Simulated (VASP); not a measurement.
Rb3LuTe4: single point with PBE

Crystal: Rb3LuTe4.

```xyz
8
Lattice="6.8315 0.0000 0.0000 0.0000 6.8315 0.0000 0.0000 0.0000 6.8315" Properties=species:S:1:pos:R:3 pbc="T T T"
Rb    0.0000    0.0000    3.4157
Rb    0.0000    3.4157    0.0000
Rb    3.4157    0.0000    0.0000
Lu    3.4157    3.4157    3.4157
Te    0.0000    0.0000    0.0000
Te    3.4157    3.4157    0.0000
Te    3.4157    0.0000    3.4157
Te    0.0000    3.4157    3.4157
```

The cell was generated, and may not be a known phase.

```json
{"Program": "VASP 6.6.1", "Task": "single point", "Functional": "PBE", "Potentials or basis": "VASP PAW PBE potentials, release 64 (Rb_sv, Lu, Te)", "Cutoff": "520 eV", "k mesh": "4 × 4 × 4", "Occupations": "gaussian, width 0.1 eV", "Spin": "no spin polarisation"}
```

- Pressure: 0.4 GPa
- Band gap on the k mesh: zero (bands 38 and 39 overlap by 0.72 eV)

Levels at points of the mesh, in eV from the Fermi level:
```csv
k point,band 36,band 37,band 38,band 39,band 40,band 41
"(0.00, 0.00, 0.00)",0.03,0.42,0.42,0.42,0.75,1.78
"(0.50, 0.00, 0.00)",0.00,0.00,0.15,0.15,1.63,1.84
"(0.50, 0.50, 0.00)",-0.27,-0.27,-0.26,-0.17,2.19,2.69
"(0.50, 0.50, 0.50)",-0.35,-0.30,-0.30,-0.30,3.06,3.06
```

Wall time 5.3 min on 1 thread of Intel(R) Xeon(R) Platinum 8259CL CPU @ 2.50GHz (Skylake/Cascade Lake), on a shared host, peak memory 0.49 GiB.

Caveat: spin-orbit coupling is left out, which moves the levels of the heavy elements.
